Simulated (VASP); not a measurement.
The system is TaNbO6.

```
Ta Nb O
1.0
     4.05150    0.00000    0.00000
     0.00000    4.05150    0.00000
     0.00000    0.00000    8.09989
Ta Nb O
1 1 6
Direct
  0.00000 0.00000 0.00000
  0.00000 0.00000 0.50000
  0.00000 0.00000 0.24798
  0.00000 0.00000 0.75202
  0.00000 0.50000 0.00000
  0.50000 0.00000 0.00000
  0.00000 0.50000 0.50000
  0.50000 0.00000 0.50000
```

* Program: VASP 6.6.1
* Task: relaxation of cell and atoms
* Functional: PBEsol
* Potentials or basis: VASP PAW PBE potentials, release 64 (Ta_pv, Nb_sv, O)
* Cutoff: 600 eV
* k mesh: 6 × 6 × 3
* Occupations: fermi-dirac, width 0.05 eV
* Spin: no spin polarisation

At the start: pressure -15.2 GPa; volume 16.62 Å³/atom.

Where does the relaxation end?

Over 9 steps the energy falls by 82.1 meV/atom and the volume is 15.07 Å³/atom (-9.4 %); space group P4/mmm (No. 123, to 0.1 Å) before and after.

Step by step:
| step | energy change (eV) | largest force (eV/Å) | pressure (GPa) | volume (Å³) |
| --- | --- | --- | --- | --- |
| 1 | 0.0000 | 0.3905 | -15.20 | 132.96 |
| 2 | 0.9259 | 0.3443 | 36.69 | 104.87 |
| 3 | -0.6485 | 0.5020 | -0.60 | 120.94 |
| 4 | -0.6494 | 0.5029 | -0.02 | 120.57 |
| 5 | -0.6493 | 0.5034 | 0.37 | 120.33 |
| 6 | -0.6546 | 0.2549 | 0.38 | 120.28 |
| 7 | -0.6565 | 0.0027 | 0.36 | 120.30 |
| 8 | -0.6565 | 0.0012 | -0.42 | 120.78 |
| 9 | -0.6568 | 0.0009 | -0.01 | 120.52 |

Final structure:
```
Ta Nb O
1.0
     3.92048    0.00000    0.00000
     0.00000    3.92048    0.00000
     0.00000    0.00000    7.84133
Ta Nb O
1 1 6
Direct
  0.00000 0.00000 0.00000
  0.00000 0.00000 0.50000
  0.00000 0.00000 0.25072
  0.00000 0.00000 0.74928
  0.00000 0.50000 0.00000
  0.50000 0.00000 0.00000
  0.00000 0.50000 0.50000
  0.50000 0.00000 0.50000
```

Caveat: the PAW data sets were made with another functional, which shifts forces and pressure a little.

Time and hardware: the PBEsol cell relaxation behind this (8 atoms in its input) needed 18 min of wall time on one MPI rank of virtual AMD Turin. The command was `mpirun -np 1 vasp_std > vasp.out`. The host was shared with other jobs.
